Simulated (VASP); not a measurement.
Write the native input for VASP 6.6.1 that does the following.

```yaml
Task: single point
Functional: LDA
Potentials_or_basis: VASP PAW LDA potentials, release 64 (Ni)
Cutoff: 520 eV
k_mesh: 15 × 11 × 1
Occupations: fermi-dirac, width 0.1 eV
Spin: collinear spin, ferromagnetic start
Starting_moments: "[1.0, 1.0, 1.0, 1.0, 1.0] μB"
Dipole_correction: yes
Further_INCAR_settings: ALGO = Normal; EDIFF = 1e-07; NBANDS = 37
```

The structure of Ni lies in POSCAR:

```
Ni
1.0
    2.4218354203      0.0000000000      0.0000000000
    0.0000000000      3.4249924972      0.0000000000
    0.0000000000      0.0000000000     20.8437000000
Ni
5
Direct
    0.0000000000      0.0000000000      0.3838097162
    0.5000000000      0.5000000000      0.4419048579
    0.0000000000      0.0000000000      0.5000000000
    0.5000000000      0.5000000000      0.5580951421
    0.0000000000      0.0000000000      0.6161902838
```

One way to write it, as run:

INCAR

```
PREC     = Accurate       # precision mode
ENCUT    = 520            # plane-wave cutoff, eV
EDIFF    = 1E-7           # SCF threshold, eV
ISMEAR   = -1             # smearing method
SIGMA    = 0.1            # smearing width, eV
LREAL    = F              # projectors in reciprocal space
LASPH    = T              # aspherical terms in the spheres
NELM     = 150            # most SCF steps
ALGO     = Normal         # electronic algorithm
ISIF     = 2              # what is computed and relaxed
LWAVE    = F              # write WAVECAR
LCHARG   = T              # write CHGCAR
ISPIN    = 2              # spin polarisation
MAGMOM   = 1 1 1 1 1      # initial moments
LORBIT   = 11             # projections on sites
LMAXMIX  = 4              # l up to which the mixer works
LDIPOL   = T            
IDIPOL   = 3            
DIPOL    = 0.5 0.5 0.500
LELF     = T              # ELF
LVHAR    = T            
LVACPOTAV= T            
NBANDS   = 37             # bands
```

KPOINTS

```
regular mesh
0
Gamma
  15 11 1
```

Potentials or basis: VASP PAW LDA potentials, release 64 (Ni).

Command:

```sh
$ cat potpaw_LDA.64/Ni/POTCAR > POTCAR
$ mpirun -np 1 vasp_std > vasp.out
```

It gave:

```json
{
  "Largest force": "0.773 eV/Å",
  "Net moment": "3.22 μB per cell",
  "Site moments": "Ni +0.71, +0.58, +0.61 (each value once) μB",
  "Valence electrons inside the program's atomic spheres": "Ni 9.18, 9.41, 9.46 (each value once)"
}
```

Run time: 26 min on 1 thread of Oxide Virtual Turin-like Processor, on a shared host, peak memory 0.48 GiB.
